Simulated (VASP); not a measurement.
A run of VASP 6.6.1 is set up as follows.

INCAR

```
  PREC = Accurate
  ENCUT = 500
  EDIFF = 1E-6
  ISMEAR = 0
  SIGMA = 0.2
  LREAL = F
  LASPH = T
  NELM = 200
  ALGO = Normal
  ISIF = 2
  LWAVE = F
  LCHARG = F
  GGA = PE
  NBANDS = 29
  GGA_COMPAT = F
  LMAXMIX = 6
```

File KPOINTS:

```
regular mesh
0
Gamma
  4 4 4
```

Contents of POSCAR:

```
Ho4S
1.0
   -3.2635967011      3.2635967011      3.2635967011
    3.2635967011     -3.2635967011      3.2635967011
    3.2635967011      3.2635967011     -3.2635967011
Ho S
4 1
Direct
    0.5000000000      0.5000000000      0.5000000000
    0.5000000000      0.0000000000      0.0000000000
    0.0000000000      0.0000000000      0.5000000000
    0.0000000000      0.5000000000      0.0000000000
    0.0000000000      0.0000000000      0.0000000000
```

Potentials or basis: VASP PAW PBE potentials, release 64 (Ho_3, S), 4f in core.

The run is started by

```bash
$ cat potpaw_PBE.64/Ho_3/POTCAR potpaw_PBE.64/S/POTCAR > POTCAR
$ mpirun -np 1 vasp_std > vasp.out
```

Problem. Estimate the band gap on the k mesh.

Solution. Zero (bands 21 and 22 overlap by 0.99 eV).

Problem. What does it give for the pressure?

Solution. 0.9 GPa.

Caveat: spin-orbit coupling is left out, which moves the levels of the heavy elements; the 4f electrons are frozen in the core, so they carry no moment and show no levels; the run has no spin polarisation. With open d or f shells a metallic result of PBE can be an artefact of self-interaction; +U or a hybrid may open a gap.

Time and hardware: the PBE single point behind this (5 atoms in its input) took 56 s (wall time) on one MPI rank of Intel Xeon Platinum 8175M (Skylake/Cascade Lake). The host was shared with other jobs, which can slow a run.
